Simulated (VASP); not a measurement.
Runs of VASP 6.6.1 on Rh. The structure is that of space group P6_3/mmc (No. 194), or close to it. The cells are those of the table. This isn't the form of Rh at room conditions, which is fcc.

```csv
cell,gap on the mesh (eV),pressure (GPa)
"a = 2.690, b = 2.690, c = 4.495 Å, angles 90.0, 90.0, 120.0°, 2 atoms",none,-4.7
"a = 2.813, b = 2.813, c = 4.296 Å, angles 90.0, 90.0, 120.0°, 2 atoms",none,(b)
"a = 2.731, b = 2.731, c = 4.362 Å, angles 90.0, 90.0, 120.0°, 2 atoms",none,-4.9
"a = 2.772, b = 2.772, c = 4.296 Å, angles 90.0, 90.0, 120.0°, 2 atoms",none,-7.8
"a = 2.731, b = 2.731, c = 4.495 Å, angles 90.0, 90.0, 120.0°, 2 atoms",none,(a)
```

Alike in all rows: task single point; level r2SCAN; potentials or basis VASP PAW PBE potentials, release 64 (Rh_pv); no spin polarisation; k mesh 18 × 18 × 12; cutoff (eV) 520; smearing gaussian 0.15 eV.

Question: Fill in the values left out.

Answer: (a) -11.9; (b) -13.8.

Caveats: the PAW data sets were made with another functional, which shifts forces and pressure a little; the cell stands under tension (at least some runs); the stress differs along the axes, from -10 to -2 GPa (at least some runs); the stress differs along the axes, from -17 to -7 GPa (at least some runs); the stress differs along the axes, from -11 to -2 GPa (at least some runs).

A k mesh can miss the band edges, and the runs leave out spin-orbit coupling on Rh.

A gap of «none» marks levels without a gap at the run's occupations.

Time and hardware: 5 timed runs behind this (r2SCAN single point; inputs of 2 atoms) took 4.4 to 7.1 min of wall time each (median 5.4 min), on one MPI rank of Intel Xeon 6975P-C (Granite Rapids) or Intel Xeon Platinum 8124M (Skylake/Cascade Lake). Launch command: `mpirun -np 1 vasp_std > vasp.out`. The hosts were shared with other jobs, which can slow a run.
